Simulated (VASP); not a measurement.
# Ti2C: single point with PBEsol

Ti2C:

```
CELL_PARAMETERS angstrom
0.00000 4.33869 4.33869
4.33869 0.00000 4.33869
4.27030 4.27030 0.06839
ATOMIC_POSITIONS crystal
Ti 0.85727 0.38091 0.38091
Ti 0.38091 0.38091 0.38091
Ti 0.38091 0.38091 0.85727
Ti 0.86909 0.39273 0.86909
Ti 0.86909 0.86909 0.86909
Ti 0.39273 0.86909 0.86909
Ti 0.86909 0.86909 0.39273
Ti 0.38091 0.85727 0.38091
C 0.62500 0.62500 0.62500
C 0.12500 0.62500 0.62500
C 0.62500 0.62500 0.12500
C 0.62500 0.12500 0.62500
```

This cell differs from its parent crystal: biaxial strain in the a-b plane: +1.5 %.

```yaml
Program: VASP 6.6.1
Task: single point
Functional: PBEsol
Potentials_or_basis: VASP PAW PBE potentials, release 64 (Ti_sv, C)
Cutoff: 520 eV
k_mesh: 8 × 8 × 8
Occupations: gaussian, width 0.1 eV
Spin: no spin polarisation
Dipole_correction: no
Further_INCAR_settings: ALGO = Normal; EDIFF = 1e-06; NBANDS = 68
```

```yaml
Pressure: -3.7 GPa
Largest_force: 0.280 eV/Å
Band_gap_on_the_k_mesh: zero (bands 56 and 57 overlap by 0.39 eV)
```

Forces on the atoms (eV/Å):
```
Ti   0.134 -0.206 -0.134
Ti   0.134  0.134  0.206
Ti  -0.013 -0.013  0.013
Ti   0.206 -0.134  0.134
Ti  -0.134 -0.134 -0.206
Ti  -0.134  0.206  0.134
Ti   0.013  0.013 -0.013
Ti  -0.206  0.134 -0.134
C    0.000  0.000  0.000
C    0.000  0.000  0.000
C    0.000  0.000  0.000
C    0.000  0.000  0.000
```

Stress tensor (GPa, compression positive):
```
-3.70  1.99 -1.99
 1.99 -3.70 -1.99
-1.99 -1.99 -3.70
```

Levels at points of the mesh, in eV from the Fermi level:
```tsv
k point	band 54	band 55	band 56	band 57	band 58	band 59
(0.00, 0.00, 0.00)	-0.72	-0.60	0.28	0.63	0.63	0.86
(0.50, 0.00, 0.00)	-0.75	-0.68	-0.28	0.30	0.69	0.71
(0.50, 0.50, 0.00)	-0.61	-0.48	-0.48	0.33	0.37	0.44
(0.00, 0.00, 0.50)	-0.67	-0.67	-0.19	0.43	0.75	0.75
```

It took 14 min on 1 thread of AMD EPYC 9R45 96-Core Processor (Zen 5) (shared host), peak memory 0.61 GiB.

Caveat: the cell differs from its parent crystal (biaxial strain in the a-b plane: +1.5 %); the cell stands under tension; the PAW data sets were made with another functional, which shifts forces and pressure a little.
